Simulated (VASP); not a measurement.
A run of VASP 6.6.1 is set up as follows.

File POSCAR:

```
Cs2SnI6
1.0
    0.0000000000      5.9203882949      5.9203882949
    5.9203882949      0.0000000000      5.9203882949
    5.9203882949      5.9203882949      0.0000000000
Cs Sn I
2 1 6
Direct
    0.2500000000      0.2500000000      0.2500000000
    0.7500000000      0.7500000000      0.7500000000
    0.0000000000      0.0000000000      0.0000000000
    0.2436476537      0.7563523463      0.7563523463
    0.2436476537      0.7563523463      0.2436476537
    0.7563523463      0.2436476537      0.7563523463
    0.7563523463      0.2436476537      0.2436476537
    0.7563523463      0.7563523463      0.2436476537
    0.2436476537      0.2436476537      0.7563523463
```

File INCAR.step1:

```
PREC = Accurate
ENCUT = 550
ISMEAR = 0
SIGMA = 0.01
LREAL = F
LASPH = T
NELM = 120
NBANDS = 47
GGA = PE
ALGO = Normal
EDIFF = 1E-5
LWAVE = T
LCHARG = F
GGA_COMPAT = F
```

File INCAR.step2:

```
PREC = Accurate
ENCUT = 550
EDIFF = 1E-6
ISMEAR = 0
SIGMA = 0.01
LREAL = F
LASPH = T
NELM = 120
ALGO = Normal
ISIF = 2
LWAVE = F
LCHARG = T
METAGGA = R2SCAN
LMIXTAU = T
LELF = T
LVHAR = T
NBANDS = 47
ISTART = 1
GGA_COMPAT = F
```

File KPOINTS:

```
Automatic mesh
0
Gamma
  4 4 4
```

Potentials or basis: VASP PAW PBE potentials, release 64 (Cs_sv, Sn_d, I).

Run with:

```sh
$ cat potpaw_PBE.64/Cs_sv/POTCAR potpaw_PBE.64/Sn_d/POTCAR potpaw_PBE.64/I/POTCAR > POTCAR
$ cp INCAR.step1 INCAR
$ mpirun -np 1 vasp_std > vasp.out
$ cp INCAR.step2 INCAR
$ mpirun -np 1 vasp_std > vasp.out
```

Problem. What does it give for the band gap on the k mesh?

Solution. 0.46 eV.

Problem. What does it give for the pressure?

Solution. 0.0 GPa.

Caveat: semilocal functionals underestimate gaps, and a narrow one can read as zero; the PAW data sets were made with another functional, which shifts forces and pressure a little; spin-orbit coupling is left out, which moves the levels of the heavy elements. A k mesh can miss the band edges.

Run time: the r2SCAN single point behind this (9 atoms in its input) needed 7.9 min of wall time on one MPI rank of Intel Xeon 6975P-C (Granite Rapids). The host was shared with other jobs, which can slow a run.
